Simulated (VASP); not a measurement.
Input of a VASP 6.6.1 run:

Contents of INCAR:

```
SYSTEM = TiTe
PREC = Accurate
ENCUT = 400
EDIFF = 1E-8
ISMEAR = -1
SIGMA = 0.05
LREAL = .FALSE.
LASPH = .TRUE.
NELM = 120
ALGO = Normal
ISIF = 2
LWAVE = .FALSE.
LCHARG = .FALSE.
GGA = PE
LEFG = .TRUE.
NBANDS = 26
GGA_COMPAT = .FALSE.
```

The input KPOINTS:

```
Automatic mesh
0
G
  8 8 5
  0 0 0
```

Contents of POSCAR:

```
TiTe
1.0
    3.6325874673      0.0000000000      0.0000000000
   -1.8162937337      3.1459130281      0.0000000000
    0.0000000000      0.0000000000      8.9363713932
Ti Te
2 2
Direct
    0.3333333333      0.6666666667      0.0353464749
    0.6666666667      0.3333333333      0.5353464749
    0.3333333333      0.6666666667      0.3406535251
    0.6666666667      0.3333333333      0.8406535251
```

Potentials or basis: VASP PAW PBE potentials, release 64 (Ti_sv, Te).

Command:

```sh
$ cat potpaw_PBE.64/Ti_sv/POTCAR potpaw_PBE.64/Te/POTCAR > POTCAR
$ mpirun -np 1 vasp_std > vasp.out
```

(1) Estimate the largest force.

(2) Estimate the band gap on the k mesh.

(3) What does it give for the pressure?

## Answers

(1) 0.006 eV/Å.

(2) zero (bands 18 and 19 overlap by 0.01 eV).

(3) -0.2 GPa.

Caveat: without QUAD_EFG the Cq values of the log hold for a quadrupole moment of 1 mb, not for the nuclei; spin-orbit coupling is left out, which moves the levels of the heavy elements.

Run time: the VASP run behind this (4 atoms in its input) needed 1.9 min of wall time on one MPI rank of Intel Xeon (Emerald Rapids). The host was shared, so the time is rough.
